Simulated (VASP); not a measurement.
# Al15CN16 (a cell with a defect) in VASP: a series of runs

The runs below take Al15CN16 (a cell with a defect) through single point, with PBE.

All numbers are computed with VASP 6.6.1; they aren't measurements. Logs are shortened: lines on timing, memory, paths and dates and some standing lists are left out, and cuts for length are marked.

### 1 The cell of the first run

The cell holds a defect, 32 atoms: a = 6.260 Å, b = 6.260 Å, c = 10.036 Å, α = 90.00°, β = 90.00°, γ = 120.00°.

### 2 Single point, PBE, collinear spin

The input, INCAR:

```
SYSTEM = Al15CN16
PREC = Accurate
ENCUT = 520
EDIFF = 1E-6
ISMEAR = -1
SIGMA = 0.01
LREAL = Auto
LASPH = .True.
NELM = 200
ALGO = Normal
ISIF = 2
LWAVE = .False.
LCHARG = .False.
ISPIN = 2
MAGMOM = 0 0 0 0 0.01 0 0 0 0.01 0 0 0 0 0 0 0.32 0.02 0 0 0.03 0.04 0 0 0 0.04 0 0 0 0.01 0 0 0
LORBIT = 11
NUPDOWN = 1.0
GGA = PE
NBANDS = 90
GGA_COMPAT = .False.
```

The input, KPOINTS:

```
regular mesh
0
Gamma
  1 1 1
  0 0 0
```

The input, POSCAR:

```
Al15CN16
1.0
    6.2604124029      0.0000000578      0.0000000000
   -3.1302062515      5.4216761502      0.0000000000
    0.0000000000      0.0000000000     10.0361163407
Al C N
15 1 16
Direct
    0.3424489944      0.1577990963      0.2534577565
    0.3263578196      0.1738369111      0.7402273775
    0.1661429585      0.3343111406      1.0024446373
    0.3257399077      0.6536125852      0.2577591798
    0.1639263676      0.8276284136      0.5014491989
    0.3290960530      0.6749531365      0.7477279922
    0.1650750323      0.8352726837      0.9986808728
    0.8468826406      0.1746001295      0.2577859108
    0.6725747656      0.3365527666      0.5014666307
    0.8252670725      0.1713751332      0.7477846402
    0.6650312230      0.3351988465      0.9986630437
    0.8349772106      0.6651313996      0.2499834430
    0.6691869735      0.8309083945      0.5035017682
    0.8286157262      0.6718480200      0.7529982061
    0.6633408989      0.8369966104      1.0041698984
    0.1370642011      0.3626049469      0.5182038364
    0.3716019842      0.1287265589      0.4318609784
    0.1746110040      0.3261734585      0.1915525969
    0.3284993300      0.1717742316      0.9338693121
    0.1550089202      0.3446840439      0.6670346786
    0.2954530745      0.6126718842      0.4556079337
    0.1677387114      0.8236996618      0.1877166347
    0.3299566983      0.6673489434      0.9376353119
    0.1601255091      0.8365927818      0.6908297210
    0.8874354430      0.2051858809      0.4556474178
    0.6764445226      0.3321170646      0.1877407327
    0.8331410927      0.1703980202      0.9377041268
    0.6635148989      0.3404716260      0.6908728761
    0.8326484495      0.6677595158      0.4397170113
    0.6658054053      0.8344605269      0.1988712495
    0.8283442032      0.6718986441      0.9420676907
    0.6635562455      0.8371685027      0.6906484373
```

Potentials or basis: VASP PAW PBE potentials, release 64 (Al, C, N).

The run is started by

```sh
> cat potpaw_PBE.64/Al/POTCAR potpaw_PBE.64/C/POTCAR potpaw_PBE.64/N/POTCAR > POTCAR
> mpirun -np 1 vasp_gam > vasp.out
```

OUTCAR:

```text
SYSTEM = Al15CN16
   PREC = Accurate
   ENCUT = 520
   EDIFF = 1E-6
   ISMEAR = -1
   LREAL = Auto
   LASPH = .True.
   NELM = 200
   ISIF = 2
   ISPIN = 2
   LORBIT = 11
   NUPDOWN = 1.0
   GGA = PE

 ion  position               nearest neighbor table
   1  0.342  0.158  0.253-  17 1.82  18 1.93  26 1.93  22 1.93   5 3.07   9 3.07   7 3.10  11 3.10
                             4 3.11   8 3.11  12 3.13  12 3.13   8 3.16   4 3.16   3 3.16
   2  0.326  0.174  0.740-  28 1.89  24 1.89  19 1.94  20 2.00   9 3.04   5 3.04   6 3.13  10 3.13
                            10 3.13  14 3.13   6 3.13  14 3.13   3 3.15   7 3.18  11 3.18
   3  0.166  0.334  0.002-  19 1.89  18 1.90  27 1.92  23 1.92   4 3.09   8 3.09  11 3.12   7 3.12
                            15 3.13  15 3.13   7 3.14  11 3.14   6 3.15   2 3.15  10 3.15   1 3.16
   4  0.326  0.654  0.258-  18 1.90  22 1.91  30 1.94  21 2.00   8 3.00   5 3.05  13 3.09   3 3.09
                             1 3.11  12 3.11  15 3.14  12 3.15   1 3.16   7 3.20   8 3.26
   5  0.164  0.828  0.501-  17 1.81  29 1.90  24 1.90  21 1.95   6 3.01   2 3.04   4 3.05   1 3.07
                             9 3.08  12 3.09  13 3.11  14 3.11  13 3.15   9 3.19
   6  0.329  0.675  0.748-  24 1.88  32 1.90  23 1.91  20 1.97   5 3.01  13 3.07   7 3.07  10 3.11
                            14 3.12   2 3.13   2 3.13  14 3.14  15 3.15  10 3.15   3 3.15
   7  0.165  0.835  0.999-  22 1.90  23 1.91  31 1.91  19 1.94  14 3.07   6 3.07  12 3.09   1 3.10
                            15 3.11   3 3.12  11 3.13  11 3.13   3 3.14  15 3.15   2 3.18   4 3.20
   8  0.847  0.175  0.258-  18 1.90  26 1.91  30 1.94  25 2.00   4 3.00   9 3.05  13 3.09   3 3.09
                             1 3.11  12 3.11  15 3.14  12 3.15   1 3.16  11 3.20   4 3.26
   9  0.673  0.337  0.501-  17 1.81  29 1.90  28 1.90  25 1.95  10 3.01   2 3.04   8 3.05   1 3.07
                             5 3.08  12 3.09  13 3.11  14 3.11  13 3.16   5 3.19
  10  0.825  0.171  0.748-  28 1.88  32 1.90  27 1.91  20 1.96   9 3.01  13 3.07  11 3.07   6 3.11
                            14 3.12   2 3.13   2 3.13  14 3.14  15 3.15   6 3.15   3 3.15
  11  0.665  0.335  0.999-  26 1.90  27 1.91  31 1.91  19 1.94  14 3.07  10 3.07  12 3.09   1 3.10
                            15 3.11   3 3.12   7 3.13   7 3.13   3 3.14  15 3.15   2 3.18   8 3.20
  12  0.835  0.665  0.250-  29 1.90  30 1.91  22 1.91  26 1.91   9 3.09   5 3.09  15 3.09  11 3.09
                             7 3.09   8 3.11   4 3.11  13 3.12   1 3.13   1 3.13   4 3.15   8 3.15
  13  0.669  0.831  0.504-  32 1.88  29 1.88  21 2.09  25 2.09  14 3.04   6 3.07  10 3.07   4 3.09
                             8 3.09   9 3.11   5 3.11  12 3.12   5 3.15   9 3.16
  14  0.829  0.672  0.753-  32 1.90  31 1.90  28 1.90  24 1.90  13 3.04   7 3.07  11 3.07  15 3.09
                             9 3.11   5 3.11  10 3.12   6 3.12   2 3.13   2 3.13   6 3.14  10 3.14
  15  0.663  0.837  0.004-  31 1.90  27 1.93  23 1.93  30 1.95  12 3.09  14 3.09  11 3.11   7 3.11
                             3 3.13   3 3.13   4 3.14   8 3.14   7 3.15  11 3.15  10 3.15   6 3.15
  16  0.137  0.363  0.518-  25 1.51  20 1.51  21 1.51
  17  0.372  0.129  0.432-   9 1.81   5 1.81   1 1.82
  18  0.175  0.326  0.192-   4 1.90   8 1.90   3 1.90   1 1.93
  19  0.328  0.172  0.934-   3 1.89   7 1.94  11 1.94   2 1.94
  20  0.155  0.345  0.667-  16 1.51  10 1.96   6 1.97   2 2.00
  21  0.295  0.613  0.456-  16 1.51   5 1.95   4 2.00  13 2.09
  22  0.168  0.824  0.188-   7 1.90  12 1.91   4 1.91   1 1.93
  23  0.330  0.667  0.938-   7 1.91   6 1.91   3 1.92  15 1.93
  24  0.160  0.837  0.691-   6 1.88   2 1.89   5 1.90  14 1.90
  25  0.887  0.205  0.456-  16 1.51   9 1.95   8 2.00  13 2.09
[... 332 lines left out ...]

 k-point     1 :       0.0000    0.0000    0.0000
  band No.  band energies     occupation
      1     -10.5482      1.00000
      2      -8.8252      1.00000
      3      -8.4446      1.00000
      4      -7.9302      1.00000
      5      -7.6918      1.00000
      6      -7.5173      1.00000
[... 68 lines left out ...]
     75      11.6242      0.00000
     76      11.8779      0.00000
 [bands above 76 left out]

------------------------ aborting loop because EDIFF is reached ----------------------------------------

  FORCE on cell =-STRESS in cart. coord.  units (eV):
  Direction    XX          YY          ZZ          XY          YZ          ZX
  --------------------------------------------------------------------------------------
  -------------------------------------------------------------------------------------
  Total        6.0750375      1.2546542    -23.4090504     -4.1383242      2.6054776     -4.5095258
  in kB       28.5730986      5.9010927   -110.1012308    -19.4640353     12.2545034    -21.2099309
  external PRESSURE =     -25.2090132 kB  Pullay stress =       0.0000000 kB

 VOLUME and BASIS-vectors are now :
 -----------------------------------------------------------------------------
  energy-cutoff  :      520.00
  volume of cell :      340.65
      direct lattice vectors                 reciprocal lattice vectors
     6.260412403  0.000000058  0.000000000     0.159733885  0.092222403  0.000000000
    -3.130206252  5.421676150  0.000000000    -0.000000002  0.184444804  0.000000000
     0.000000000  0.000000000 10.036116341     0.000000000  0.000000000  0.099640136

 POSITION                                       TOTAL-FORCE (eV/Angst)
 -----------------------------------------------------------------------------------
      1.64993      0.85554      2.54373         0.127713     -0.073453     -0.632261
      1.49899      0.94249      7.42901         0.266809     -0.156375     -0.230480
     -0.00634      1.81253      0.02453        -0.091772      0.053491     -0.385744
     -0.00668      3.54368      2.58690         0.099415      0.028186     -0.462352
     -1.56440      4.48713      5.03260         0.147974      0.058081     -0.314339
     -0.05247      3.65938      7.50429         0.070331      0.076889     -0.382699
[... 24 lines left out ...]
      3.08259      3.64282      9.45470         0.048368     -0.025476      0.497572
      1.53363      4.53886      6.93143        -0.091039      0.032515      0.348181
 -----------------------------------------------------------------------------------
    total drift:                               -0.001992     -0.003824      0.008846

  FREE ENERGIE OF THE ION-ELECTRON SYSTEM (eV)
  ---------------------------------------------------
  free  energy   TOTEN  =      -227.4083437824 eV

  energy  without entropy=     -227.4083437824  energy(sigma->0) =     -227.40834378

 total charge

# of ion       s       p       d       tot
------------------------------------------
    1        0.344   0.440   0.000   0.784
    2        0.338   0.416   0.000   0.754
    3        0.343   0.438   0.000   0.781
    4        0.335   0.416   0.000   0.751
    5        0.355   0.447   0.000   0.802
    6        0.345   0.433   0.000   0.778
[... 24 lines left out ...]
   31        1.193   2.682   0.000   3.875
   32        1.197   2.685   0.000   3.882
--------------------------------------------------
tot         25.063  50.473   0.000  75.535

 magnetization (x)

# of ion       s       p       d       tot
------------------------------------------
    1        0.000   0.000   0.000   0.000
    2        0.001   0.002   0.000   0.004
    3       -0.000  -0.000   0.000  -0.000
    4        0.000   0.001   0.000   0.001
    5        0.005   0.006   0.000   0.010
    6        0.001   0.003   0.000   0.005
[... 24 lines left out ...]
   31        0.001  -0.000   0.000   0.001
   32        0.001  -0.001   0.000  -0.000
--------------------------------------------------
tot          0.120   0.439   0.000   0.558
```

stdout:

```text
POSCAR found type information on POSCAR AlC N
 POSCAR found :  3 types and      32 ions
 scaLAPACK will be used
 LDA part: xc-table for (Slater+PW92), standard interpolation
 POSCAR, INCAR and KPOINTS ok, starting setup
 FFT: planning ... GRIDC
 FFT: planning ... GRID_SOFT
 FFT: planning ... GRID
 WAVECAR not read
 entering main loop
```

It took 2 min on 1 thread of Intel Xeon 8481C, shared host; peak memory 0.56 GiB.

Results:

| Property | Result |
| --- | --- |
| Free energy | -227.4083 eV |
| Pressure | -2.5 GPa |
| Largest force | 1.243 eV/Å |
| Net moment | 1.00 μB per cell |
| Site moments | Al +0.00, -0.00, +0.01 (each value once); C +0.38; N +0.02, -0.00, +0.00, +0.03, +0.04, +0.01 (each value once) μB |
| Valence electrons inside the program's atomic spheres | Al 0.78, 0.75, 0.80, 0.77, 0.72, 0.76 (each value once); C 2.30; N 3.85, 3.87, 3.83, 3.79, 3.86, 3.88, 3.84 (each value once) |

Forces on the atoms (eV/Å):
```
Al   0.128 -0.073 -0.632
Al   0.267 -0.156 -0.230
Al  -0.092  0.053 -0.386
Al   0.099  0.028 -0.462
Al   0.148  0.058 -0.314
Al   0.070  0.077 -0.383
Al  -0.159 -0.023 -0.413
Al   0.024 -0.099 -0.469
Al   0.022 -0.158 -0.309
Al  -0.037 -0.102 -0.382
Al  -0.057  0.144 -0.406
Al   0.137 -0.084 -0.580
Al  -0.334  0.197 -0.307
Al   0.100 -0.056 -0.388
Al  -0.038  0.023 -0.538
C   -0.490  0.323 -0.476
N    1.042 -0.610  0.298
N   -0.060  0.014  0.320
N    0.172 -0.099  0.255
N   -0.041  0.047 -0.425
N    0.072 -0.350  0.835
N   -0.204  0.009  0.379
N    0.132 -0.086  0.440
N   -0.178  0.128  0.480
N    0.348  0.075  0.818
N   -0.111  0.195  0.373
N    0.128 -0.066  0.435
N   -0.184  0.078  0.478
N   -0.609  0.353  0.364
N   -0.252  0.152  0.778
N    0.048 -0.025  0.498
N   -0.091  0.033  0.348
```

Stress tensor (GPa, compression positive):
```
  2.86  -1.95  -2.12
 -1.95   0.59   1.23
 -2.12   1.23 -11.01
```

Caveat: the k points lie up to 1.16 Å⁻¹ apart, too coarse for converged energies, forces and pressures; the total moment is fixed, so each spin has its own Fermi level and the state may be an excited one.

### 3 Single point, PBE

The input, INCAR:

```
  ALGO = Normal
  EDIFF = 1E-6
  ENCUT = 520
  GGA = PE
  GGA_COMPAT = F
  ISIF = 2
  ISMEAR = -1
  LASPH = T
  LCHARG = F
  LREAL = Auto
  LWAVE = F
  NBANDS = 86
  NELECT = 130.0
  NELM = 120
  PREC = Accurate
  SIGMA = 0.01
```

The input, KPOINTS:

```
Automatic mesh
0
Gamma
  2 2 2
  0.5 0.5 0.5
```

The input, POSCAR:

```
Al15CN16
1.0
    6.2604124029      0.0000000578      0.0000000000
   -3.1302062515      5.4216761502      0.0000000000
    0.0000000000      0.0000000000     10.0361163407
Al C N
15 1 16
Direct
    0.3444601077      0.1569055973      0.2492756859
    0.3177365970      0.1821952728      0.7376250015
    0.1629148909      0.3381091181      1.0039794571
    0.3275592397      0.6628838310      0.2639795993
    0.1662584416      0.8246825073      0.4992175115
    0.3230213674      0.6779792555      0.7464208379
    0.1612378266      0.8379713407      0.9964918121
    0.8391244274      0.1740305560      0.2638243976
    0.6756955390      0.3342945740      0.4990869660
    0.8217821009      0.1770307902      0.7465758443
    0.6627656391      0.3393761151      0.9965956950
    0.8329136536      0.6681780509      0.2483432930
    0.6627950854      0.8365433218      0.5002414838
    0.8237139528      0.6764811137      0.7488578473
    0.6603009127      0.8404054108      1.0033416681
    0.1646680980      0.3325264491      0.5173384629
    0.4177481388      0.0827569665      0.4111640890
    0.1733224693      0.3292276886      0.1942097484
    0.3255850478      0.1751494864      0.9339753379
    0.1487551241      0.3503892709      0.6785355476
    0.2971793651      0.6048906162      0.4592571710
    0.1617959394      0.8228615778      0.1833142777
    0.3272240297      0.6716515598      0.9375120745
    0.1572228364      0.8444518076      0.6888548405
    0.8946018493      0.2032902813      0.4592173034
    0.6783636511      0.3390426871      0.1834044959
    0.8293823922      0.1734658653      0.9375932731
    0.6555110412      0.3430176134      0.6887350178
    0.8312452658      0.6690868871      0.4383385356
    0.6652663645      0.8368244020      0.1959327746
    0.8248534790      0.6753861501      0.9382042082
    0.6584567758      0.8417548170      0.6902033945
```

Potentials or basis: VASP PAW PBE potentials, release 64 (Al, C, N).

The run is started by

```sh
> cat potpaw_PBE.64/Al/POTCAR potpaw_PBE.64/C/POTCAR potpaw_PBE.64/N/POTCAR > POTCAR
> mpirun -np 1 vasp_std > vasp.out
```

Run time: 19 min. Hardware: 1 thread of AMD EPYC 9755, shared host; peak memory 0.5 GiB.

Results (log left out):

```yaml
Free_energy: -227.2654 eV
Largest_force: 0.697 eV/Å
```

Forces on the atoms (eV/Å):
```
Al   0.056 -0.045 -0.261
Al   0.141 -0.079 -0.038
Al  -0.104  0.065 -0.089
Al   0.105 -0.041 -0.077
Al   0.001 -0.047 -0.034
Al   0.085 -0.062 -0.082
Al  -0.124  0.024 -0.127
Al   0.086 -0.069 -0.072
Al   0.046  0.014 -0.014
Al   0.093 -0.049 -0.079
Al  -0.076  0.083 -0.132
Al   0.108 -0.066 -0.137
Al  -0.174  0.121 -0.138
Al   0.124 -0.074 -0.080
Al  -0.097  0.059 -0.099
C   -0.415  0.335 -0.136
N    0.561 -0.351  0.217
N   -0.078  0.002  0.062
N    0.167 -0.099  0.076
N   -0.046  0.044 -0.066
N    0.094 -0.017  0.141
N   -0.126  0.102  0.177
N    0.161 -0.099  0.078
N   -0.164  0.081  0.080
N    0.094 -0.112  0.147
N   -0.153  0.084  0.173
N    0.134 -0.087  0.080
N   -0.154  0.097  0.085
N   -0.128  0.086  0.154
N   -0.199  0.083  0.104
N    0.143 -0.065  0.061
N   -0.160  0.081  0.027
```

Levels at points of the mesh, in eV from the Fermi level:
```
           k point  band 62  band 63  band 64  band 65  band 66  band 67  band 68  band 69
(0.25, 0.25, 0.25)    -3.49    -3.28    -2.82    -0.26     2.20     2.41     2.57     2.80
```

Caveat: the k points lie up to 0.58 Å⁻¹ apart; the cell carries a net charge on a neutralising background, which shifts energy and pressure; the cell is charged against a uniform background, so pressure and absolute levels hang on convention.
